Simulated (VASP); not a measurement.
Set up this calculation in VASP 6.6.1, as the native input.

```yaml
Task: relaxation of cell and atoms
Functional: RPBE
Potentials_or_basis: VASP PAW PBE potentials, release 64 (Cd, F)
Cutoff: 600 eV
k_mesh: 9 × 9 × 9
Occupations: fermi-dirac, width 0.05 eV
Spin: no spin polarisation
Dipole_correction: no
Further_INCAR_settings: ALGO = Normal; EDIFF = 1e-07; IBRION = 2; EDIFFG = -0.01; NSW = 60; ISIF = 3
```

The structure of CdF2 lies in POSCAR:

```
CdF2
1.0
    0.0000000000      2.6940000000      2.6940000000
    2.6940000000      0.0000000000      2.6940000000
    2.6940000000      2.6940000000      0.0000000000
Cd F
1 2
Direct
    0.0000000000      0.0000000000      0.0000000000
    0.7500000000      0.7500000000      0.7500000000
    0.2500000000      0.2500000000      0.2500000000
```

These files were run (other wordings do the same):

INCAR

```
PREC     = Accurate       # precision mode
ENCUT    = 600            # plane-wave cutoff, eV
EDIFF    = 1E-7           # SCF threshold, eV
ISMEAR   = -1             # smearing method
SIGMA    = 0.05           # smearing width, eV
LREAL    = F              # projectors in reciprocal space
LASPH    = T              # aspherical terms in the spheres
NELM     = 80             # most SCF steps
ALGO     = Normal         # electronic algorithm
ISIF     = 3              # what is computed and relaxed
LWAVE    = F              # write WAVECAR
LCHARG   = F              # write CHGCAR
GGA      = RP             # functional
IBRION   = 2              # ionic algorithm
NSW      = 60             # ionic steps
EDIFFG   = -0.01          # ionic threshold
```

KPOINTS

```
Automatic mesh
0
Gamma
  9 9 9
```

Potentials or basis: VASP PAW PBE potentials, release 64 (Cd, F).

Run with:

```sh
$ cat potpaw_PBE.64/Cd/POTCAR potpaw_PBE.64/F/POTCAR > POTCAR
$ mpirun -np 1 vasp_std > vasp.out
```

It gave:

```
Relaxed volume                        : 14.48 Å³/atom
Relaxed cell                          : a = 3.946 Å, b = 3.946 Å, c = 3.946 Å, α = 60.00°, β = 60.00°, γ = 60.00°
Space group after relaxing (to 0.1 Å) : Fm-3m (No. 225)
Energy gained by relaxing             : 44.2 meV/atom
Ionic steps                           : 3
Pressure after relaxing               : 0.0 GPa
Band gap on the k mesh                : 2.92 eV (least direct gap 3.51 eV)
```

Caveat: the PAW data sets were made with another functional, which shifts forces and pressure a little; an odd mesh through Γ misses points on the zone boundary, where band edges can lie.

It took 81 s on 1 thread of Intel(R) Xeon(R) Platinum 8259CL CPU @ 2.50GHz (Skylake/Cascade Lake), with other jobs on the host, peak memory 0.19 GiB.
